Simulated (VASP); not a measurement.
Write the native input for VASP 6.6.1 that does the following.

* Task: relaxation of shape and atoms at fixed volume
* Functional: r2SCAN
* Potentials or basis: VASP PAW PBE potentials, release 64 (Zn, O)
* Cutoff: 600 eV
* k mesh: 12 × 12 × 6
* Occupations: gaussian, width 0.02 eV
* Spin: no spin polarisation
* Dipole correction: no
* Further INCAR settings: ALGO = Normal; EDIFF = 1e-06; IBRION = 2; EDIFFG = -0.01; NSW = 50; ISIF = 4

The system is ZnO.

```
CELL_PARAMETERS angstrom
3.33963 0.00000 0.00000
-1.66982 2.89220 0.00000
0.00000 0.00000 5.37963
ATOMIC_POSITIONS crystal
Zn 0.33333 0.66667 0.49969
Zn 0.66667 0.33333 0.99969
O 0.66667 0.33333 0.37932
O 0.33333 0.66667 0.87932
```

One way to write it, as run:

POSCAR

```
ZnO
1.0
    3.3396306504      0.0000000000      0.0000000000
   -1.6698153252      2.8922049826      0.0000000000
    0.0000000000      0.0000000000      5.3796262175
Zn O
2 2
Direct
    0.3333333333      0.6666666667      0.4996921305
    0.6666666667      0.3333333333     -0.0003078695
    0.6666666667      0.3333333333      0.3793178695
    0.3333333333      0.6666666667      0.8793178695
```

INCAR.step1

```
  PREC = Accurate
  ENCUT = 600
  ISMEAR = 0
  SIGMA = 0.02
  LREAL = F
  LASPH = T
  NELM = 60
  GGA = PE
  ALGO = Normal
  EDIFF = 1E-4
  LWAVE = T
  LCHARG = F
```

INCAR.step2

```
  PREC = Accurate
  ENCUT = 600
  EDIFF = 1E-6
  ISMEAR = 0
  SIGMA = 0.02
  LREAL = F
  LASPH = T
  NELM = 60
  ALGO = Normal
  ISIF = 4
  LWAVE = F
  LCHARG = F
  METAGGA = R2SCAN
  LMIXTAU = T
  IBRION = 2
  NSW = 50
  EDIFFG = -0.01
  ISTART = 1
```

KPOINTS

```
regular mesh
0
Gamma
  12 12 6
```

Potentials or basis: VASP PAW PBE potentials, release 64 (Zn, O).

Command:

```bash
$ cat potpaw_PBE.64/Zn/POTCAR potpaw_PBE.64/O/POTCAR > POTCAR
$ cp INCAR.step1 INCAR
$ mpirun -np 1 vasp_std > vasp.out
$ cp INCAR.step2 INCAR
$ mpirun -np 1 vasp_std > vasp.out
```

It gave:

The pressure after relaxing is -11.1 GPa and the band gap on the k mesh is 1.08 eV.

Caveat: the relaxation stopped at its first step, so nothing moved; the PAW data sets were made with another functional, which shifts forces and pressure a little.

It took 6.2 min on 1 thread of Intel(R) Xeon(R) 6975P-C (Granite Rapids), on a shared host, peak memory 0.26 GiB.
